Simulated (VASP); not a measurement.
A run of VASP 6.6.1 is set up as follows.

Contents of INCAR:

```
ALGO = Normal ; EDIFF = 1E-8
ENCUT = 750 ; GGA = PE
GGA_COMPAT = False ; IBRION = 8
ISIF = 2 ; ISMEAR = 0
LASPH = True ; LCHARG = True
LEPSILON = True ; LREAL = False
LWAVE = False ; NELM = 120
NSW = 1 ; PREC = Accurate
SIGMA = 0.01
```

The input KPOINTS:

```
k-points
0
Gamma
  10 10 10
```

The input POSCAR:

```
LiF
1.0
    0.0000000000      2.0201882177      2.0201882177
    2.0201882177      0.0000000000      2.0201882177
    2.0201882177      2.0201882177      0.0000000000
Li F
1 1
Direct
    0.0000000000      0.0000000000      0.0000000000
    0.5000000000      0.5000000000      0.5000000000
```

Potentials or basis: VASP PAW PBE potentials, release 64 (Li_sv, F).

Launch:

```console
$ cat potpaw_PBE.64/Li_sv/POTCAR potpaw_PBE.64/F/POTCAR > POTCAR
$ mpirun -np 1 vasp_std > vasp.out
```

Problem. What does it give for the electronic dielectric tensor (diagonal)?

Solution. 2.05.

Problem. Predict the Born charges (mean of the diagonal).

Solution. Li +1.05; F -1.05 e.

Problem. What does it give for the highest phonon frequency at Γ, LO-TO splitting left out?

Solution. 286 cm⁻¹.

Phonon frequencies in cm⁻¹ (negative: imaginary):
| q point | frequencies |
| --- | --- |
| (0.000, 0.000, 0.000) | 0 0 0 286 286 286 |

The PBE phonon run behind this took 5.2 min (wall time) on one MPI rank of Intel Xeon 8481C. The host was shared, so the time is rough.
